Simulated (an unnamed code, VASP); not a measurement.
**Two plane-wave programs on CuAu**

Contents of INCAR:

```
ALGO = Normal ; EDIFF = 1E-8
ENCUT = 610 ; GGA = PE
GGA_COMPAT = False ; ISIF = 2
ISMEAR = -1 ; LASPH = True
LCHARG = False ; LEFG = True
LREAL = False ; LWAVE = False
NBANDS = 26 ; NELM = 120
PREC = Accurate ; SIGMA = 0.05
```

The input KPOINTS:

```
k-points
0
Gamma
  13 13 10
```

Contents of POSCAR:

```
CuAu
1.0
    2.8000000000      0.0000000000      0.0000000000
    0.0000000000      2.8000000000      0.0000000000
    0.0000000000      0.0000000000      3.6700000000
Cu Au
1 1
Direct
    0.5000000000      0.5000000000      0.5000000000
    0.0000000000      0.0000000000      0.0000000000
```

Input for the unnamed code:

```yaml
crystal:
  lattice:
    - [2.8, 0.0, 0.0]
    - [0.0, 2.8, 0.0]
    - [0.0, 0.0, 3.67]
  atoms:
    - { symbol: Cu, position: [0.5, 0.5, 0.5] }
    - { symbol: Au, position: [0.0, 0.0, 0.0] }
kpoints:
  mp_grid: { grid: [13, 13, 10] }
  band_path:
    path:
      - [0.0, 0.0, 0.0]
      - [0.0, 0.5, 0.0]
      - [0.5, 0.5, 0.0]
      - [0.0, 0.0, 0.0]
      - [0.0, 0.0, 0.5]
      - [0.0, 0.5, 0.5]
      - [0.5, 0.5, 0.5]
      - [0.0, 0.0, 0.5]
      - [0.0, 0.5, 0.0]
    npoints: 8
scf:
  occupations: { method: fermi_dirac, width: 0.05 }
hamiltonian:
  xc: pbe
  pseudopotentials: { kind: paw }
output:
  forces: true
  stress: true
  eigenvalues: true
  efg: { contact_densities: true }
  populations: true
  bader: true
  dos: { projected: true, de: 0.2, e_range: [-14, 8] }
```

Alike in both runs: task electric field gradients; functional PBE; k mesh 13 × 13 × 10; occupations fermi-dirac, width 0.05 eV; no spin polarisation.

|  | VASP | unnamed code |
| --- | --- | --- |
| version | VASP 6.6.1 | unnamed code |
| potentials or method | VASP PAW PBE potentials, release 64 (Cu_sv_GW, Au_sv_GW) | PAW with the unnamed code's default frozen-core files, scalar-relativistic |
| plane-wave cutoff (eV) | 610 | 420 |
| valence electrons in the cell | 38 | 38 |

The unnamed code gave:

- size of Vzz on the site where it differs most (V/Å²): 53.0

Estimate VASP's values.

size of Vzz on the site where it differs most (V/Å²): 66.0.

Neither program's run includes spin-orbit coupling.
